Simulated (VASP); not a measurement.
A run of VASP 6.6.1 is set up as follows.

Contents of INCAR:

```
PREC = Accurate ; ENCUT = 600
EDIFF = 1E-6 ; ISMEAR = 0
SIGMA = 0.15 ; LREAL = False
LASPH = True ; NELM = 120
ALGO = Normal ; ISIF = 2
LWAVE = False ; LCHARG = False
GGA = PE ; NBANDS = 21
GGA_COMPAT = False
```

Contents of KPOINTS:

```
Automatic mesh
0
Gamma
  3 3 2
```

File POSCAR:

```
MgSe
1.0
    4.8957568534      0.0000000000      0.0000000000
    0.0000000000      4.8957568534      0.0000000000
    0.0000000000      0.0000000000      6.7040990619
Mg Se
3 3
Direct
    0.0000000000      0.0000000000      0.6061709364
    0.5000000000      0.0000000000      0.1229462467
    0.0000000000      0.5000000000      0.1229462467
    0.5000000000      0.5000000000      0.9646083190
    0.5000000000      0.0000000000      0.4999562305
    0.0000000000      0.5000000000      0.4999562305
```

Potentials or basis: VASP PAW PBE potentials, release 64 (Mg, Se).

Command:

```sh
$ cat potpaw_PBE.64/Mg/POTCAR potpaw_PBE.64/Se/POTCAR > POTCAR
$ mpirun -np 1 vasp_std > vasp.out
```

Problem. Predict the band gap on the k mesh.

Solution. Zero (band 12 reaches 2.38 eV, above the bottom of band 13 at 2.08 eV).

Problem. What does it give for the pressure?

Solution. 0.3 GPa.

Problem. What does it give for the largest force?

Solution. 0.037 eV/Å.

Stress tensor (GPa, compression positive):
```
 0.46  0.00  0.00
 0.00  0.46  0.00
 0.00  0.00 -0.14
```

Caveat: the k points lie up to 0.47 Å⁻¹ apart.

Cost: the PBE single point behind this (6 atoms in its input) took 24 s of wall time on one MPI rank of Intel Xeon Platinum 8375C (Ice Lake). The host was shared with other jobs.
